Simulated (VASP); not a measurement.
## CoSn: single point with PBE

Crystal: CoSn.

```
CELL_PARAMETERS angstrom
5.29659 0.00000 0.00000
-2.64829 4.58698 0.00000
0.00000 0.00000 4.18798
ATOMIC_POSITIONS crystal
Co 0.00000 0.50000 0.00000
Co 0.50000 0.50000 0.00000
Co 0.50000 0.00000 0.00000
Sn 0.66667 0.33333 0.50000
Sn 0.33333 0.66667 0.50000
Sn 0.00000 0.00000 0.00000
```

This cell differs from its parent crystal: strain -0.0100 x Voigt [0, 0, 1, 0, 0, 0].

| Property | Result |
| --- | --- |
| Program | VASP 6.6.1 |
| Task | single point |
| Functional | PBE |
| Potentials or basis | VASP PAW PBE potentials, release 64 (Co, Sn_d) |
| Cutoff | 520 eV |
| k mesh | 12 × 12 × 12 |
| Occupations | gaussian, width 0.15 eV |
| Spin | no spin polarisation |
| Dipole correction | no |
| Further INCAR settings | ALGO = Fast; EDIFF = 1e-06; NBANDS = 44 |

```
Pressure               : 1.3 GPa
Band gap on the k mesh : zero (an odd number of electrons rules out a gap without spin polarisation)
```

Stress tensor (GPa, compression positive):
```
0.54 0.00 0.00
0.00 0.54 0.00
0.00 0.00 2.69
```

Levels at points of the mesh, in eV from the Fermi level:
```csv
k point,band 31,band 32,band 33,band 34,band 35,band 36,band 37,band 38
"(0.00, 0.00, 0.00)",-0.48,-0.48,-0.45,-0.45,0.46,0.56,1.34,1.34
"(0.50, 0.00, 0.00)",-0.67,-0.46,-0.46,0.67,1.04,1.65,1.82,2.54
"(0.00, 0.00, 0.50)",-0.95,-0.54,-0.54,-0.54,-0.44,-0.44,-0.19,0.46
"(0.50, 0.00, 0.50)",-0.96,-0.71,-0.54,-0.45,-0.44,-0.18,0.40,1.19
```

Wall time 8.2 min on 1 thread of AMD EPYC 7R13 Processor (Zen 3), with other jobs on the host, peak memory 0.53 GiB.

Caveat: the cell differs from its parent crystal (strain -0.0100 x Voigt [0, 0, 1, 0, 0, 0]); spin-orbit coupling is left out, which moves the levels of the heavy elements; the run has no spin polarisation. Spin polarisation is off, so any magnetic state and its effect on volume and gap are missing.
